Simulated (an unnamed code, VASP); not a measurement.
## NaHf: VASP beside the unnamed code

The input INCAR:

```
PREC = Accurate
ENCUT = 600
EDIFF = 1E-7
ISMEAR = 0
SIGMA = 0.1
LREAL = False
LASPH = True
NELM = 100
ALGO = Fast
ISIF = 3
LWAVE = False
LCHARG = False
GGA = PE
IBRION = 2
NSW = 100
EDIFFG = -0.01
```

The input KPOINTS:

```
Automatic mesh
0
Gamma
  18 18 10
```

File POSCAR:

```
NaHf
1.0
    2.9175987478      0.0000000000      0.0000000000
    0.0000000000      2.9175987478      0.0000000000
    0.0000000000      0.0000000000      5.9868343243
Na Hf
1 1
Direct
    0.5000000000      0.5000000000      0.5000000000
    0.0000000000      0.0000000000      0.0000000000
```

Input for the unnamed code:

```yaml
crystal:
  lattice:
    - [2.9175987478, 0.0, 0.0]
    - [0.0, 2.9175987478, 0.0]
    - [0.0, 0.0, 5.9868343243]
  atoms:
    - { symbol: Na, position: [0.5, 0.5, 0.5] }
    - { symbol: Hf, position: [0.0, 0.0, 0.0] }
basis:
  ecutwfc: 420
kpoints:
  mp_grid: { grid: [18, 18, 10] }
hamiltonian:
  xc: pbe
scf:
  occupations: { method: gaussian, width: 0.1 }
output:
  forces: true
  stress: true
  eigenvalues: true
relax:
  adjacent_minimum: "off"
  f_tol: 0.01
  max_steps: 80
  cell: { stress_tol: 0.05 }
```

Alike in both runs: task relaxation of cell and atoms; functional PBE; k mesh 18 × 18 × 10; occupations gaussian, width 0.1 eV; no spin polarisation.

|  | VASP | unnamed code |
| --- | --- | --- |
| version | VASP 6.6.1 | unnamed code |
| potentials or method | VASP PAW PBE potentials, release 64 (Na_pv, Hf_pv) | scalar-relativistic, plane waves, PAW |
| plane-wave cutoff (eV) | 600 | 420 |
| valence electrons in the cell | 17 | 35 |

```tsv
	VASP	unnamed code	unnamed code less VASP
gap on the k mesh at the Fermi level, each at its own relaxed structure (eV)	none	none	-
relaxed volume (Å³/atom)	25.36	25.42	+0.061
relaxed length of the cell vector where the two differ most in proportion (Å)	2.890	2.893	+0.0036
```

A gap of «none» marks a metal or a gap that the smearing closes. VASP's potentials hold 17 valence electrons a cell and the unnamed code's 35, so a difference there can come from the potentials and not from the codes.

Neither program's run includes spin-orbit coupling.

Run times:

- unnamed code: 36 s of wall time on 1 thread of an Intel Xeon 6975P-C (Granite Rapids), started by `dft run input.yaml --threads 1 --pin off --max-ram 2560MiB --backend cpu --events-out ev --progress --plain --runs-dir out`.

Each run was timed once on a host shared with other jobs, which can slow it. The unnamed code's time covers its whole relaxation, of 4 steps. The unnamed code was a development build.
